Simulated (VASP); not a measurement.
Wanted: the native input for a VASP 6.6.1 run.

| Quantity | Value |
| --- | --- |
| Task | single point |
| Functional | PBE |
| Potentials or basis | VASP PAW PBE potentials, release 64 (Al, C) |
| Cutoff | 520 eV |
| k mesh | 2 × 2 × 2 |
| Occupations | methfessel-paxton, width 0.1 eV |
| Spin | no spin polarisation |
| Dipole correction | no |
| Further INCAR settings | LREAL = Auto; ALGO = Normal; EDIFF = 1e-06; NBANDS = 80 |

The structure of Al36C (a cell with a defect) lies in POSCAR:

```
Al36C
1.0
    0.0000000000      6.0583944000      6.0583944000
    6.0583944000      0.0000000000      6.0583944000
    8.0778592000      8.0778592000      0.0000000000
Al C
36 1
Direct
   -0.0022815451     -0.0016670258      0.0039403385
    0.0001436024      0.0007224686      0.2484171796
   -0.0009032921     -0.0001448404      0.5016423782
    0.0015443036      0.0021880385      0.7461749271
   -0.0010323692      0.3343822416     -0.0007305772
    0.0058360347      0.3309366917      0.2490177100
   -0.0003838476      0.3329888031      0.5006688530
   -0.0013477168      0.3318915652      0.7515746251
    0.0005148229      0.6687484724     -0.0014139885
   -0.0004250301      0.6675770399      0.2494344046
   -0.0067824901      0.6697640880      0.5010521847
    0.0001336988      0.6661948255      0.7509367086
    0.3337220007     -0.0003414271     -0.0007345387
    0.3302498761      0.0065708829      0.2490136248
    0.3323063616      0.0003532289      0.5006465079
    0.3312248044     -0.0006680813      0.7515839717
    0.3347781386      0.3354595072     -0.0021947647
    0.3319468604      0.3325996736      0.2477457146
    0.3260643612      0.3267531576      0.5070694349
    0.3312234014      0.3319516471      0.7543226304
    0.3313554496      0.6678261158     -0.0002963657
    0.3302917189      0.6710217644      0.2463605085
    0.3286030701      0.6697579808      0.5039532009
    0.3320560477      0.6685329862      0.7504829374
    0.6680784929      0.0011815012     -0.0014154740
    0.6669589718      0.0002047572      0.2494215918
    0.6690699272     -0.0060592787      0.5010234023
    0.6654955478      0.0008567451      0.7509011175
    0.6671992170      0.3319536278     -0.0002724732
    0.6703745633      0.3309489887      0.2463867531
    0.6689663519      0.3293821545      0.5039000927
    0.6678696091      0.3326778296      0.7504845467
    0.6678305724      0.6685200290     -0.0038839498
    0.6728212511      0.6735485065      0.2433437438
    0.6672973453      0.6679739272      0.5023072821
    0.6644578141      0.6650875189      0.7523597960
    0.4992640459      0.5001197182      0.3754484233
```

The input as run:

INCAR

```
PREC     = Accurate       # precision mode
ENCUT    = 520            # plane-wave cutoff, eV
EDIFF    = 1E-6           # SCF threshold, eV
ISMEAR   = 1              # smearing method
SIGMA    = 0.1            # smearing width, eV
LREAL    = Auto         
LASPH    = T              # aspherical terms in the spheres
NELM     = 60             # most SCF steps
ALGO     = Normal         # electronic algorithm
ISIF     = 2              # what is computed and relaxed
LWAVE    = F              # write WAVECAR
LCHARG   = F              # write CHGCAR
GGA      = PE             # functional
NBANDS   = 80             # bands
```

KPOINTS

```
regular mesh
0
Gamma
  2 2 2
```

Potentials or basis: VASP PAW PBE potentials, release 64 (Al, C).

The run is started by

```console
$ cat potpaw_PBE.64/Al/POTCAR potpaw_PBE.64/C/POTCAR > POTCAR
$ mpirun -np 1 vasp_std > vasp.out
```

Results of the run:

```yaml
Pressure: 1.0 GPa
Largest_force: 0.009 eV/Å
Band_gap_on_the_k_mesh: zero (bands 56 and 57 overlap by 0.58 eV)
```

Caveat: the k points lie up to 0.45 Å⁻¹ apart, too coarse for converged energies and pressures of a metal.

Wall time 27 min on 1 thread of Intel Xeon 8259CL, with other jobs on the host, peak memory 0.82 GiB.
